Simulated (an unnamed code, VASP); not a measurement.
# One calculation of NaRh, two programs

INCAR

```
PREC = Accurate ; ENCUT = 600
EDIFF = 1E-7 ; ISMEAR = 0
SIGMA = 0.2 ; LREAL = F
LASPH = T ; NELM = 60
ALGO = Fast ; ISIF = 3
LWAVE = F ; LCHARG = F
GGA = PE ; IBRION = 2
NSW = 80 ; EDIFFG = -0.025
```

File KPOINTS:

```
Automatic mesh
0
Gamma
  8 4 4
```

File POSCAR:

```
NaRh
1.0
   -1.3821255590     -2.3280396509     -0.0084764818
    4.1940594883     -2.3568765220     -0.0449520203
   -0.0324778747      0.0378992381      5.0555616333
Na Rh
2 2
Direct
    0.7836550753      0.2425503207      0.5231408279
    0.2333377885      0.7710298419      0.4858272293
    0.4447671470      0.5006019260      1.0070115967
    1.0382399893     -0.0141820886     -0.0159796539
```

Input for the unnamed code:

```yaml
crystal:
  lattice:
    - [-1.382125559, -2.3280396509, -0.0084764818]
    - [4.1940594883, -2.356876522, -0.0449520203]
    - [-0.0324778747, 0.0378992381, 5.0555616333]
  atoms:
    - { symbol: Na, position: [0.7836550753, 0.2425503207, 0.5231408279] }
    - { symbol: Na, position: [0.2333377885, 0.7710298419, 0.4858272293] }
    - { symbol: Rh, position: [0.444767147, 0.500601926, 1.0070115967] }
    - { symbol: Rh, position: [1.0382399893, -0.0141820886, -0.0159796539] }
basis:
  ecutwfc: 420
kpoints:
  mp_grid: { grid: [8, 4, 4] }
hamiltonian:
  xc: pbe
scf:
  occupations: { method: gaussian, width: 0.2 }
  lower_state_search: "off"
output:
  forces: true
  stress: true
  eigenvalues: true
relax:
  adjacent_minimum: "off"
  f_tol: 0.025
  max_steps: 60
  cell: { stress_tol: 0.25 }
```

Change from the starting cell: cell x2, atoms moved at random (sigma 0.1 Å) and cell strained at random (1.5 %), then relaxed without symmetry.

Alike in both runs: task relaxation of cell and atoms; functional PBE; k mesh 8 × 4 × 4; occupations gaussian, width 0.2 eV; no spin polarisation.

|  | VASP | unnamed code |
| --- | --- | --- |
| version | VASP 6.6.1 | unnamed code |
| potentials or method | VASP PAW PBE potentials, release 64 (Na_pv, Rh_pv), cutoff 600 eV | scalar-relativistic, plane waves, PAW |
| valence electrons in the cell | 44 | 52 |

|  | VASP | unnamed code | unnamed code less VASP |
| --- | --- | --- | --- |
| gap on the k mesh at the Fermi level, each at its own relaxed structure (eV) | none | none | - |
| relaxed volume (Å³/atom) | 16.79 | 16.60 | -0.196 |
| relaxed cell length with the largest relative difference (Å) | 4.938 | 4.826 | -0.1112 |

A gap of «none» marks a metal or a gap that the smearing closes. VASP's potentials hold 44 valence electrons a cell and the unnamed code's 52, so a difference there can come from the potentials and not from the codes.

Time and hardware:

|  | unnamed code | VASP |
| --- | --- | --- |
| wall time | 94 s | not given |
| run on | 1 thread | 1 core |
| processor | Arm Neoverse V2 | Intel Xeon Platinum 8259CL (Skylake/Cascade Lake) |
| launch command | `dft run input.yaml --threads 1 --pin off --max-ram 2048MiB --backend cpu --events-out ev --progress --plain --runs-dir out` | `mpirun -np 1 vasp_std > vasp.out` |

Each run was timed once on a shared host, so it is rough. The unnamed code's time covers its whole relaxation, of 8 steps. The unnamed code was a development build. These times show the scale of the cost.
